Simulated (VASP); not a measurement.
# Ge (Cmmm) in VASP: further runs, part 2 of 2

VASP 6.6.1. Earlier steps stand in the parts before.

## (5) Single point, PBEsol (strain +0.0525 x Voigt [0, 1, 0, 0, 0, 0])

Contents of INCAR:

```
SYSTEM = Ge
PREC = Accurate
ENCUT = 520
EDIFF = 1E-7
ISMEAR = 0
SIGMA = 0.15
LREAL = .FALSE.
LASPH = .TRUE.
NELM = 80
ALGO = Normal
ISIF = 2
LWAVE = .FALSE.
LCHARG = .FALSE.
GGA = PS
NBANDS = 13
```

Contents of KPOINTS:

```
regular mesh
0
G
  24 24 22
  0 0 0
```

Contents of POSCAR:

```
Ge
1.0
    1.3826056148     -2.6517750566      0.0000000000
    1.3826056148      2.6517750566      0.0000000000
    0.0000000000      0.0000000000      2.6427277819
Ge
1
Direct
    0.5000000000      0.5000000000      0.0000000000
```

Potentials or basis: VASP PAW PBE potentials, release 64 (Ge_d).

On the command line:

```console
> cat potpaw_PBE.64/Ge_d/POTCAR > POTCAR
> mpirun -np 1 vasp_std > vasp.out
```

OUTCAR:

```text
SYSTEM = Ge
   PREC = Accurate
   ENCUT = 520
   EDIFF = 1E-7
   ISMEAR = 0
   LREAL = .FALSE.
   LASPH = .TRUE.
   NELM = 80
   ISIF = 2
   GGA = PS

 ion  position               nearest neighbor table
   1  0.500  0.500  0.000-

  LATTYP: Found a base centered orthorhombic cell.
 ALAT       =     2.7652112296
 B/A-ratio  =     1.9179547864
 C/A-ratio  =     0.9557055727

  Lattice vectors:

 A1 = (   1.3826056148,  -2.6517750566,   0.0000000000)
 A2 = (   1.3826056148,   2.6517750566,   0.0000000000)
 A3 = (   0.0000000000,   0.0000000000,   2.6427277819)

Analysis of symmetry for initial positions (statically):
=====================================================================
 Subroutine PRICEL returns:
 Original cell was already a primitive cell.

 Routine SETGRP: Setting up the symmetry group for a
 base centered orthorhombic supercell.

 Subroutine GETGRP returns: Found  8 space group operations
 (whereof  8 operations were pure point group operations)
 out of a pool of  8 trial point group operations.

The static configuration has the point symmetry D_2h.

Analysis of symmetry for dynamics (positions and initial velocities):
=====================================================================
 Subroutine PRICEL returns:
 Original cell was already a primitive cell.

 Routine SETGRP: Setting up the symmetry group for a
 base centered orthorhombic supercell.

 Subroutine GETGRP returns: Found  8 space group operations
 (whereof  8 operations were pure point group operations)
 out of a pool of  8 trial point group operations.

The dynamic configuration has the point symmetry D_2h.

 Subroutine INISYM returns: Found  8 space group operations
 (whereof  8 operations are pure point group operations),
 and found     1 'primitive' translations

----------------------------------------------------------------------------------------

                                     Primitive cell

  volume of cell :      19.3784

[... 109 lines left out ...]
  Thomas-Fermi vector in A             =   2.584400
   LORBIT       =      0    0 simple, 1 ext, 2 COOP (PROOUT), +10 PAW based schemes
   GGA     = PS    functional components
   LHFCALC =     F    Hartree Fock is set to
   AEXX    =    0.0000 exact exchange contribution
   IVDW    =     0    specifies the selected vdW correction
   LEPSILON=     F    determine dielectric tensor
   LRPA    =     F    only Hartree local field effects (RPA)
 non-spin polarized calculation
 Gauss-broadening in eV      SIGMA  =   0.15
  energy-cutoff  :      520.00
  volume of cell :       19.38
 maximum number of plane-waves:       536
   NGX = 11   NGY = 11   NGZ =  9

 number of electron      14.0000002 magnetization

 Free energy of the ion-electron system (eV)
  ---------------------------------------------------
  ext. energy  EPLUGINS =         0.00000000
  ---------------------------------------------------
  free energy    TOTEN  =        -4.73057972 eV

  energy without entropy =       -4.72574139  energy(sigma->0) =       -4.72816056

 E-fermi :   6.1969     XC(G=0): -11.2430

 val. band max:        6.1965779030   @ k =   0.4167   0.3750   0.0000
 cond. band min:       6.1984061763   @ k =   0.4583   0.1667   0.1364
 fundamental gap:      0.0018282733
 Fermi energy:         6.1969414281

 k-point     1 :       0.0000    0.0000    0.0000
  band No.  band energies     occupation
      1     -18.4940      2.00000
      2     -18.4209      2.00000
      3     -18.3505      2.00000
      4     -18.2539      2.00000
      5     -18.2290      2.00000
      6      -6.7770      2.00000
      7      12.6349      0.00000
      8      13.5645      0.00000
      9      14.8390      0.00000
     10      16.6302      0.00000
     11      18.1142      0.00000
     12      21.1823      0.00000
     13      21.4474      0.00000
[... 354 lines left out ...]
  band No.  band energies     occupation
      1     -18.4564      2.00000
      2     -18.3780      2.00000
      3     -18.2872      2.00000
      4     -18.2626      2.00000
      5     -18.2615      2.00000
      6      -1.7238      2.00000
      7       0.9423      2.00000
      8       8.8896      0.00000
      9      13.6857      0.00000
     10      17.4625      0.00000
     11      23.0241      0.00000
     12      23.7687      0.00000
     13      23.8422      0.00000

 [... further k-points ...]
[... 5 lines left out ...]
  --------------------------------------------------------------------------------------
  -------------------------------------------------------------------------------------
  Total       -0.3703526     -0.7245976     -0.0982946     -0.0000000      0.0000000      0.0000000
  in kB      -30.6202383    -59.9087252     -8.1268576     -0.0000000      0.0000000      0.0000000
  external PRESSURE =     -32.8852737 kB  Pullay stress =       0.0000000 kB

 VOLUME and BASIS-vectors are now :
 -----------------------------------------------------------------------------
  energy-cutoff  :      520.00
  volume of cell :       19.38
      direct lattice vectors                 reciprocal lattice vectors
     1.382605615 -2.651775057  0.000000000     0.361636026 -0.188552946  0.000000000
     1.382605615  2.651775057  0.000000000     0.361636026  0.188552946  0.000000000
     0.000000000  0.000000000  2.642727782     0.000000000  0.000000000  0.378396900

 POSITION                                       TOTAL-FORCE (eV/Angst)
 -----------------------------------------------------------------------------------
      1.38261      0.00000      0.00000        -0.000000      0.000000      0.000000
 -----------------------------------------------------------------------------------
    total drift:                               -0.000000     -0.000000     -0.000000

  FREE ENERGIE OF THE ION-ELECTRON SYSTEM (eV)
  ---------------------------------------------------
  free  energy   TOTEN  =        -4.7305797244 eV

  energy  without entropy=       -4.7257413940  energy(sigma->0) =       -4.72816056
```

Run time: 2.9 min. Hardware: 1 thread of Intel Xeon Platinum 8488C (Sapphire Rapids), shared host; peak memory 0.5 GiB.

What came out:

```yaml
Free_energy: -4.7306 eV
Pressure: -3.3 GPa
Band_gap_on_the_k_mesh: zero (bands 7 and 8 overlap by 9.70 eV)
```

Caveat: the cell differs from its parent crystal (strain +0.0525 x Voigt [0, 1, 0, 0, 0, 0]); the stress differs along the axes, from -6 to -1 GPa; the PAW data sets were made with another functional, which shifts forces and pressure a little.

## (6) The runs side by side

```tsv
cell	gap on the mesh (eV)	pressure (GPa)
a = 3.007, b = 3.007, c = 2.643 Å, angles 90.0, 90.0, 125.3°, 1 atom	none	-3.6
a = 2.940, b = 2.940, c = 2.643 Å, angles 90.0, 90.0, 123.9°, 1 atom	none	-2.1
a = 2.974, b = 2.974, c = 2.643 Å, angles 90.0, 90.0, 124.6°, 1 atom	none	-2.9
a = 2.991, b = 2.991, c = 2.643 Å, angles 90.0, 90.0, 124.9°, 1 atom	none	-3.3
```

Alike in all rows: task single point; level PBEsol; potentials or basis VASP PAW PBE potentials, release 64 (Ge_d); no spin polarisation; k mesh 24 × 24 × 22; cutoff (eV) 520; smearing gaussian 0.15 eV.

Caveats: the PAW data sets were made with another functional, which shifts forces and pressure a little; the stress differs along the axes, from -7 to -1 GPa (at least some runs); the stress differs along the axes, from -6 to -1 GPa (at least some runs).

Total energies depend on the potentials used, so only differences within one code and one set of settings carry meaning.
